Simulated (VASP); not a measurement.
Write the native input for VASP 6.6.1 that does the following.

```yaml
Task: relaxation of cell and atoms
Functional: PBEsol
Potentials_or_basis: VASP PAW PBE potentials, release 64 (Sr_sv, Ti_sv, O)
Cutoff: 600 eV
k_mesh: 8 × 8 × 8
Occupations: gaussian, width 0.02 eV
Spin: no spin polarisation
Dipole_correction: no
Further_INCAR_settings: ALGO = Normal; EDIFF = 1e-07; IBRION = 2; EDIFFG = -0.002; NSW = 100; ISIF = 3
```

The structure of SrTiO3 lies in POSCAR:

```
SrTiO3
1.0
    3.9127013100      0.0000000000      0.0000000000
    0.0000000000      3.9127013100      0.0000000000
    0.0000000000      0.0000000000      3.9127013100
Sr Ti O
1 1 3
Direct
    0.0000000000      0.0000000000      0.0000000000
    0.5000000000      0.5000000000      0.5000000000
    0.5000000000      0.5000000000      0.0000000000
    0.5000000000      0.0000000000      0.5000000000
    0.0000000000      0.5000000000      0.5000000000
```

These files were run (other wordings do the same):

INCAR

```
SYSTEM = SrTiO3
  PREC = Accurate
  ENCUT = 600
  EDIFF = 1E-7
  ISMEAR = 0
  SIGMA = 0.02
  LREAL = .FALSE.
  LASPH = .TRUE.
  NELM = 120
  ALGO = Normal
  ISIF = 3
  LWAVE = .FALSE.
  LCHARG = .FALSE.
  GGA = PS
  IBRION = 2
  NSW = 100
  EDIFFG = -0.002
  GGA_COMPAT = .FALSE.
  NELMIN = 4
```

KPOINTS

```
regular mesh
0
G
  8 8 8
  0 0 0
```

Potentials or basis: VASP PAW PBE potentials, release 64 (Sr_sv, Ti_sv, O).

Run with:

```console
$ cat potpaw_PBE.64/Sr_sv/POTCAR potpaw_PBE.64/Ti_sv/POTCAR potpaw_PBE.64/O/POTCAR > POTCAR
$ mpirun -np 1 vasp_std > vasp.out
```

It gave:

- Relaxed volume: 11.82 Å³/atom
- Relaxed cell: a = 3.895 Å, b = 3.895 Å, c = 3.895 Å, α = 90.00°, β = 90.00°, γ = 90.00°
- Space group after relaxing (to 0.1 Å): Pm-3m (No. 221)
- Energy gained by relaxing: 1.3 meV/atom
- Ionic steps: 3
- Pressure after relaxing: 0.0 GPa
- Band gap on the k mesh: 1.82 eV (least direct gap 2.17 eV)

Caveat: the PAW data sets were made with another functional, which shifts forces and pressure a little.

It took 2 min on 1 thread of Intel Xeon 8481C (shared host), peak memory 0.23 GiB.
